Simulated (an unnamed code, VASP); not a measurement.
CO2 in VASP and in the unnamed code

```
C O
1.0
     4.59463    0.00000    0.00000
     0.00000    4.59463    0.00000
     0.00000    0.00000    4.78481
C O
2 4
Direct
  0.50000 0.50000 0.50000
  0.00000 0.00000 0.00000
  0.32039 0.67961 0.50000
  0.67961 0.32039 0.50000
  0.17961 0.17961 0.00000
  0.82039 0.82039 0.00000
```

Alike in both runs: task relaxation of cell and atoms; functional PBEsol; k mesh 6 × 6 × 6; occupations gaussian, width 0.02 eV; no spin polarisation.

|  | VASP | unnamed code |
| --- | --- | --- |
| version | VASP 6.6.1 | unnamed code |
| potentials or method | VASP PAW PBE potentials, release 64 (C_h, O_h) | scalar-relativistic, plane waves, PAW |
| plane-wave cutoff (eV) | 1340 | 420 |
| valence electrons in the cell | 32 | 32 |

```csv
,VASP,unnamed code,unnamed code less VASP
"gap on the k mesh at the Fermi level, each at its own relaxed structure (eV)",6.59,6.59,-0.008
relaxed volume (Å³/atom),15.77,16.84,+1.065
relaxed length of the cell vector where the two differ most in proportion (Å),4.630,4.785,+0.1551
```

VASP's potentials were made for PBE, not for PBEsol. One of these differences is far larger than is usual between the two programs; its cause wasn't traced.
